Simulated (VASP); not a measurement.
A run of VASP 6.6.1 is set up as follows.

The input INCAR:

```
SYSTEM = Ir
PREC = Accurate
ENCUT = 520
EDIFF = 1E-6
ISMEAR = -1
SIGMA = 0.05
LREAL = .False.
LASPH = .True.
NELM = 150
ALGO = Normal
ISIF = 2
LWAVE = .False.
LCHARG = .False.
ISPIN = 2
MAGMOM = 1 1
LORBIT = 11
LMAXMIX = 4
GGA = PE
NBANDS = 20
ISYM = 0
KPAR = 4
```

File KPOINTS:

```
Automatic mesh
0
Gamma
  14 14 9
  0 0 0
```

POSCAR

```
Ir
1.0
   -2.1370071472      2.4893388403      1.3156364852
    2.4893388403     -2.1370071472      1.3156364852
    2.5044572726      2.5044572726     -0.6703403441
Ir
2
Direct
    0.0224366981      0.9775633019      0.0000000000
    0.7275633019      0.2724366981      0.5000000000
```

Potentials or basis: VASP PAW PBE potentials, release 64 (Ir).

Launch:

```sh
$ cat potpaw_PBE.64/Ir/POTCAR > POTCAR
$ mpirun -np 4 vasp_std > vasp.out
```

Q: Estimate the largest force.

A: 0.023 eV/Å.

Q: Predict the net moment.

A: 0.00 μB per cell.

Forces on the atoms (eV/Å):
```
Ir   0.016 -0.016  0.000
Ir  -0.016  0.016  0.000
```

Timing: the PBE single point behind this (2 atoms in its input) took 6 min of wall time on 4 MPI ranks of Intel Xeon Platinum 8259CL (Skylake/Cascade Lake). The host was shared, so the time is rough.
